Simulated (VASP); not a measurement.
# CaGaSnH (P1) in VASP: electric field gradients with LDA

Aim: the electric field gradients of CaGaSnH with LDA.

Program: VASP 6.6.1. These are calculated values, not measurements. Logs are shortened: lines on timing, memory, paths and dates and some standing lists are left out, and cuts for length are marked.

## (1) The cell of the first run

The typed cell holds 4 atoms: a = 4.385 Å, b = 4.366 Å, c = 4.968 Å, α = 89.79°, β = 89.43°, γ = 119.57°.

## (2) Electric field gradients, LDA (equal xy, yz and zx shear strains of +1 %)

File INCAR:

```
SYSTEM = CaGaSnH
  ALGO = Normal
  EDIFF = 1E-8
  ENCUT = 400
  GGA_COMPAT = .False.
  ISIF = 2
  ISMEAR = -1
  LASPH = .True.
  LCHARG = .False.
  LEFG = .True.
  LREAL = .False.
  LWAVE = .False.
  NBANDS = 27
  NELM = 120
  PREC = Accurate
  SIGMA = 0.02
```

File KPOINTS:

```
k-points
0
Gamma
  8 8 6
  0 0 0
```

File POSCAR:

```
CaGaSnH
1.0
    4.3851980078      0.0219259900      0.0219259900
   -2.1736105395      3.7867298804      0.0080254694
    0.0248395000      0.0248395000      4.9679000000
Ca Ga Sn H
1 1 1 1
Direct
    0.3333333333      0.6666666667      0.0000000000
    0.0000000000      0.0000000000      0.6164000000
    0.6666666667      0.3333333333      0.4465000000
    0.0000000000      0.0000000000      0.9640000000
```

Potentials or basis: VASP PAW LDA potentials, release 64 (Ca_sv, Ga_d, Sn_d, H).

Command:

```console
> cat potpaw_LDA.64/Ca_sv/POTCAR potpaw_LDA.64/Ga_d/POTCAR potpaw_LDA.64/Sn_d/POTCAR potpaw_LDA.64/H/POTCAR > POTCAR
> mpirun -np 1 vasp_std > vasp.out
```

OUTCAR:

```text
SYSTEM = CaGaSnH
   EDIFF = 1E-8
   ENCUT = 400
   ISIF = 2
   ISMEAR = -1
   LASPH = .True.
   LREAL = .False.
   NELM = 120
   PREC = Accurate

 ion  position               nearest neighbor table
   1  0.333  0.667  0.000-   3 3.35   3 3.36   3 3.38
   2  0.000  0.000  0.616-   4 1.73   3 2.66   3 2.67   3 2.68
   3  0.667  0.333  0.447-   2 2.66   2 2.67   2 2.68   1 3.35   1 3.36   1 3.38
   4  0.000  0.000  0.964-   2 1.73

  LATTYP: Found a triclinic cell.
 ALAT       =     4.4043019605
 B/A-ratio  =     0.9913558883
 C/A-ratio  =     1.1279935482
 COS(alpha) =     0.0036852528
 COS(beta)  =     0.0136346634
 COS(gamma) =     0.5000188431

  Lattice vectors:

 A1 = (   2.2115874683,   3.8086558704,   0.0299514594)
 A2 = (  -2.1736105395,   3.7867298804,   0.0080254694)
 A3 = (   0.0248395000,   0.0248395000,   4.9679000000)

Analysis of symmetry for initial positions (statically):
=====================================================================
 Subroutine PRICEL returns:
 Original cell was already a primitive cell.

 Routine SETGRP: Setting up the symmetry group for a
 triclinic supercell.

 Subroutine GETGRP returns: Found  1 space group operations
 (whereof  1 operations were pure point group operations)
 out of a pool of  2 trial point group operations.

The static configuration has the point symmetry C_1 .

Analysis of symmetry for dynamics (positions and initial velocities):
=====================================================================
 Subroutine PRICEL returns:
 Original cell was already a primitive cell.

 Routine SETGRP: Setting up the symmetry group for a
 triclinic supercell.

 Subroutine GETGRP returns: Found  1 space group operations
 (whereof  1 operations were pure point group operations)
 out of a pool of  2 trial point group operations.

The dynamic configuration has the point symmetry C_1 .

 Subroutine INISYM returns: Found  1 space group operations
 (whereof  1 operations are pure point group operations),
 and found     1 'primitive' translations

----------------------------------------------------------------------------------------

                                     Primitive cell

  volume of cell :      82.7274

  direct lattice vectors                    reciprocal lattice vectors
     4.385198008  0.021925990  0.021925990     0.227396168  0.130530850 -0.001789635
    -2.173610539  3.786729880  0.008025469    -0.001310104  0.263330866 -0.001310104
     0.024839500  0.024839500  4.967900000    -0.001001504 -0.001001504  0.201302312

  length of vectors
     4.385307636  4.366230682  4.968024196     0.262203209  0.263337384  0.201307294

  position of ions in fractional coordinates (direct lattice)
     0.333333333  0.666666667  0.000000000
     0.000000000  0.000000000  0.616400000
     0.666666667  0.333333333  0.446500000
     0.000000000  0.000000000  0.964000000

  ion indices of the primitive-cell ions
   primitive index   ion index
                 1           1
                 2           2
                 3           3
                 4           4

----------------------------------------------------------------------------------------

 KPOINTS: k-points

Automatic generation of k-mesh.
 Grid dimensions read from file:
 generate k-points for:    8    8    6

 Generating k-lattice:

  Cartesian coordinates                     Fractional coordinates (reciprocal lattice)
     0.028424521  0.016316356 -0.000223704     0.125000000 -0.000000000  0.000000000
    -0.000163763  0.032916358 -0.000163763     0.000000000  0.125000000  0.000000000
    -0.000166917 -0.000166917  0.033550385    -0.000000000  0.000000000  0.166666667
[... 40 lines left out ...]
   number of dos      NEDOS =    301   number of ions     NIONS =      4
   total plane-waves  NPLWV =  26880
   dimension x,y,z NGX =    30 NGY =   28 NGZ =   32
   dimension x,y,z NGXF=    60 NGYF=   56 NGZF=   64
   ions per type =               1   1   1   1
   NGX,Y,Z   is equivalent  to a cutoff of  11.37, 10.66, 10.71 a.u.
   NGXF,Y,Z  is equivalent  to a cutoff of  22.75, 21.32, 21.42 a.u.
 SYSTEM =  CaGaSnH
   PREC   = accura    normal or accurate (medium, high low for compatibility)
   ISTART =      0    job   : 0-new  1-cont  2-samecut
   ICHARG =      2    charge: 1-file 2-atom 10-const
   ISPIN  =      1    spin polarized calculation?
   LNONCOLLINEAR =      F non collinear calculations
   LSORBIT =      F    spin-orbit coupling
   LASPH  =      T    aspherical Exc in radial PAW
   ENCUT  =  400.0 eV  29.40 Ry    5.42 a.u.   7.15  7.12  8.10*2*pi/ulx,y,z
   NELM   =    120;   NELMIN=  2; NELMDL= -5     # of ELM steps
   EDIFF  = 0.1E-07   stopping-criterion for ELM
   LREAL  =      F    real-space projection
   EDIFFG = 0.1E-06   stopping-criterion for IOM
   NSW    =      0    number of steps for IOM
   IBRION =     -1    ionic relax: 0-MD 1-quasi-New 2-CG
   NFREE  =      0    steps in history (QN), initial steepest desc. (CG)
   ISIF   =      2    stress and relaxation
   ISYM   =      2    0-nonsym 1-usesym 2-fastsym
   POTIM  = 0.5000    time-step for ionic-motion
   TEBEG  =    0.0;   TEEND  =   0.0 temperature during run
   PSTRESS=    0.0 pullay stress
   NELECT =      38.0000    total number of electrons
   NUPDOWN=      -1.0000    fix difference up-down
   EMIN   =  10.00;   EMAX   =-10.00  energy-range for DOS
   EFERMI =   0.00;   METHOD = LEGACY
   ISMEAR =    -1;   SIGMA  =   0.02  broadening in eV -4-tet -1-fermi 0-gaus
   EFERMI_NEDOS =   21; number of points for ismear=-14 and -15
   IALGO  =     38    algorithm
   IMIX   =      4    mixing-type and parameters
     AMIX     =   0.40;   BMIX     =  1.00
     AMIX_MAG =   1.60;   BMIX_MAG =  1.00
  volume/ion in A,a.u.               =      20.68       139.57
  Fermi-wavevector in a.u.,A,eV,Ry     =   1.263144  2.386996 21.708544  1.595533
  Thomas-Fermi vector in A             =   2.396516
   LORBIT       =      0    0 simple, 1 ext, 2 COOP (PROOUT), +10 PAW based schemes
   GGA     = CA    functional components
   LHFCALC =     F    Hartree Fock is set to
   AEXX    =    0.0000 exact exchange contribution
   IVDW    =     0    specifies the selected vdW correction
   LEPSILON=     F    determine dielectric tensor
   LRPA    =     F    only Hartree local field effects (RPA)
 non-spin polarized calculation
  energy-cutoff  :      400.00
  volume of cell :       82.73
 maximum number of plane-waves:      1529
 NGX is ok and might be reduce to    30
   NGX = 15   NGY = 15   NGZ = 17

 number of electron      37.9999997 magnetization

 Free energy of the ion-electron system (eV)
  ---------------------------------------------------
  ext. energy  EPLUGINS =         0.00000000
  ---------------------------------------------------
  free energy    TOTEN  =       -15.53031380 eV

  energy without entropy =      -15.53024290  energy(sigma->0) =      -15.53027835

 E-fermi :   5.1098     XC(G=0):  -9.9129

 val. band max:        5.0602923053   @ k =   0.0000   0.0000   0.5000
 cond. band min:       5.1811167761   @ k =  -0.3750   0.3750   0.1667
 fundamental gap:      0.1208244708
 Fermi energy:         5.1098274862

 k-point     1 :       0.0000    0.0000    0.0000
  band No.  band energies     occupation
      1     -36.4498      2.00000
      2     -17.7929      2.00000
      3     -17.7225      2.00000
      4     -17.7206      2.00000
      5     -16.2133      2.00000
      6     -16.2123      2.00000
[... 709 lines left out ...]
     26       9.7894      0.00000
     27      10.1257      0.00000

 [... further k-points ...]

------------------------ aborting loop because EDIFF is reached ----------------------------------------

  FORCE on cell =-STRESS in cart. coord.  units (eV):
  Direction    XX          YY          ZZ          XY          YZ          ZX
  --------------------------------------------------------------------------------------
  -------------------------------------------------------------------------------------
  Total       -2.2669728     -2.3630069     -1.9797718     -0.1523358     -0.1482302     -0.0976581
  in kB      -43.9043419    -45.7642292    -38.3421344     -2.9502793     -2.8707666     -1.8913396
  external PRESSURE =     -42.6702351 kB  Pullay stress =       0.0000000 kB

 VOLUME and BASIS-vectors are now :
 -----------------------------------------------------------------------------
  energy-cutoff  :      400.00
  volume of cell :       82.73
      direct lattice vectors                 reciprocal lattice vectors
     4.385198008  0.021925990  0.021925990     0.227396168  0.130530850 -0.001789635
    -2.173610539  3.786729880  0.008025469    -0.001310104  0.263330866 -0.001310104
     0.024839500  0.024839500  4.967900000    -0.001001504 -0.001001504  0.201302312

 POSITION                                       TOTAL-FORCE (eV/Angst)
 -----------------------------------------------------------------------------------
      0.01266      2.53180      0.01266        -0.002847     -0.005131     -0.048780
      0.01531      0.01531      3.06221         0.006038     -0.025445     -0.015321
      2.21002      1.28795      2.23546         0.003400      0.043481      0.118610
      0.02395      0.02395      4.78906        -0.006591     -0.012905     -0.054509
 -----------------------------------------------------------------------------------
    total drift:                                0.000249     -0.000259     -0.000485

  FREE ENERGIE OF THE ION-ELECTRON SYSTEM (eV)
  ---------------------------------------------------
  free  energy   TOTEN  =       -15.5303138011 eV

  energy  without entropy=      -15.5302429005  energy(sigma->0) =      -15.53027835

 Electric field gradients (V/A^2)
---------------------------------------------------------------------
 ion       V_xx      V_yy      V_zz      V_xy      V_xz      V_yz
---------------------------------------------------------------------
   1      -4.975    -3.711     8.687     0.187     0.656     1.207
   2     -16.191   -13.100    29.291     1.191    -1.015     0.764
   3      31.262    39.551   -70.813     2.361     2.432     7.219
   4      -2.057    -2.079     4.136    -0.014     0.085     0.049
---------------------------------------------------------------------

 Electric field gradients after diagonalization (V/A^2)
 (convention: |V_zz| > |V_xx| > |V_yy|)
----------------------------------------------------------------------
 ion       V_xx      V_yy      V_zz     asymmetry (V_yy - V_xx)/ V_zz
----------------------------------------------------------------------
   1      -5.021    -3.815     8.836       0.136
   2     -16.629   -12.698    29.326       0.134
   3      40.695    30.639   -71.333       0.141
   4      -2.087    -2.051     4.137       0.009
----------------------------------------------------------------------

           NMR quadrupolar parameters

 Cq : quadrupolar parameter    Cq=e*Q*V_zz/h
 eta: asymmetry parameters     (V_yy - V_xx)/ V_zz
 Q  : nuclear electric quadrupole moment in mb (millibarn)
----------------------------------------------------------------------
 ion       Cq(MHz)       eta       Q (mb)
----------------------------------------------------------------------
   1       0.021       0.136       1.000
   2       0.071       0.134       1.000
   3      -0.172       0.141       1.000
   4       0.010       0.009       1.000
----------------------------------------------------------------------
```

Run time: 8.8 min. Hardware: 1 thread of Intel Xeon 8259CL, shared host; peak memory 0.41 GiB.

What came out:

* Free energy: -15.5303 eV
* Pressure: -4.3 GPa
* Largest force: 0.126 eV/Å
* Band gap on the k mesh: 0.12 eV (least direct gap 0.55 eV)
* Largest electric field gradient by atom: Ca +8.8; Ga +29.3; Sn -71.3; H +4.1 V/Å²

Forces on the atoms (eV/Å):
```
Ca  -0.003 -0.005 -0.049
Ga   0.006 -0.025 -0.015
Sn   0.003  0.043  0.119
H   -0.007 -0.013 -0.055
```

Levels at points of the mesh, in eV from the valence-band top:
| k point | band 15 | band 16 | band 17 | band 18 | band 19 | band 20 | band 21 | band 22 | band 23 | band 24 |
| --- | --- | --- | --- | --- | --- | --- | --- | --- | --- | --- |
| (0.00, 0.00, 0.00) | -10.34 | -5.05 | -2.45 | -0.85 | -0.76 | 0.74 | 2.45 | 2.48 | 2.56 | 2.73 |
| (0.50, 0.00, 0.00) | -8.45 | -7.23 | -3.47 | -1.81 | -1.45 | 0.37 | 0.96 | 1.87 | 2.03 | 3.20 |
| (0.00, 0.50, 0.00) | -8.45 | -7.19 | -3.49 | -1.87 | -1.37 | 0.30 | 1.00 | 1.77 | 1.98 | 3.20 |
| (0.50, 0.50, 0.00) | -8.42 | -7.20 | -3.48 | -1.91 | -1.38 | 0.27 | 0.99 | 1.81 | 1.98 | 3.22 |
| (0.00, 0.00, 0.50) | -9.79 | -6.95 | -0.40 | -0.10 | 0.00 | 0.55 | 0.93 | 0.96 | 1.90 | 1.96 |
| (0.50, 0.00, 0.50) | -8.18 | -6.86 | -4.87 | -2.49 | -1.96 | 1.01 | 1.88 | 2.88 | 3.15 | 3.34 |
| (0.00, 0.50, 0.50) | -8.20 | -6.78 | -4.89 | -2.48 | -2.02 | 0.93 | 1.86 | 2.91 | 3.14 | 3.35 |
| (0.50, 0.50, 0.50) | -8.16 | -6.81 | -4.88 | -2.47 | -2.06 | 0.87 | 1.86 | 2.91 | 3.13 | 3.35 |

Electric field gradients, principal values (V/Å²):
```
atom    least   middle  greatest (by size)
1 Ca   -3.815   -5.021               8.836
2 Ga  -12.698  -16.629              29.326
3 Sn   30.639   40.695             -71.333
 4 H   -2.051   -2.087               4.137
```

Caveat: the cell differs from its parent crystal (equal xy, yz and zx shear strains of +1 %); the cell stands under tension; without QUAD_EFG the Cq values of the log hold for a quadrupole moment of 1 mb, not for the nuclei; spin-orbit coupling is left out, which moves the levels of the heavy elements.
